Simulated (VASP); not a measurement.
Input of a VASP 6.6.1 run:

File INCAR:

```
SYSTEM = ZnB2S2
PREC = Accurate ; ENCUT = 520
EDIFF = 1E-6 ; ISMEAR = 0
SIGMA = 0.1 ; LREAL = .FALSE.
LASPH = .TRUE. ; NELM = 100
ALGO = Normal ; ISIF = 2
LWAVE = .FALSE. ; LCHARG = .TRUE.
LDIPOL = .TRUE. ; IDIPOL = 3
DIPOL = 0.5 0.5 0.282 ; GGA = PE
LELF = .TRUE. ; LVHAR = .TRUE.
LVACPOTAV = .TRUE. ; NBANDS = 23
```

KPOINTS

```
regular mesh
0
G
  12 12 1
  0 0 0
```

The input POSCAR:

```
ZnB2S2
1.0
    3.6177280150      0.0000000000      0.0000000000
   -1.8088640075      3.1330443650      0.0000000000
    0.0000000000      0.0000000000     31.7866314930
Zn B S
1 2 2
Direct
    0.0000000000      0.0000000000      0.2473516866
    0.3333333333      0.6666666667      0.2249146402
    0.6666666667      0.3333333333      0.2249146402
    0.3333333333      0.6666666667      0.3572722942
    0.6666666667      0.3333333333      0.3572722942
```

Potentials or basis: VASP PAW PBE potentials, release 64 (Zn, B, S).

Run with:

```bash
$ cat potpaw_PBE.64/Zn/POTCAR potpaw_PBE.64/B/POTCAR potpaw_PBE.64/S/POTCAR > POTCAR
$ mpirun -np 1 vasp_std > vasp.out
```

Predict the largest force.

0.021 eV/Å.

Estimate the band gap on the k mesh.

zero (bands 15 and 16 overlap by 1.00 eV).

Forces on the atoms (eV/Å):
```
Zn   0.000  0.000  0.021
B    0.000  0.000 -0.011
B    0.000  0.000 -0.011
S    0.000  0.000  0.000
S    0.000  0.000  0.000
```

The PBE single point behind this (5 atoms in its input) took 2.4 min on one MPI rank of Intel Xeon 6975P-C (Granite Rapids). The host was shared, so the time is rough.
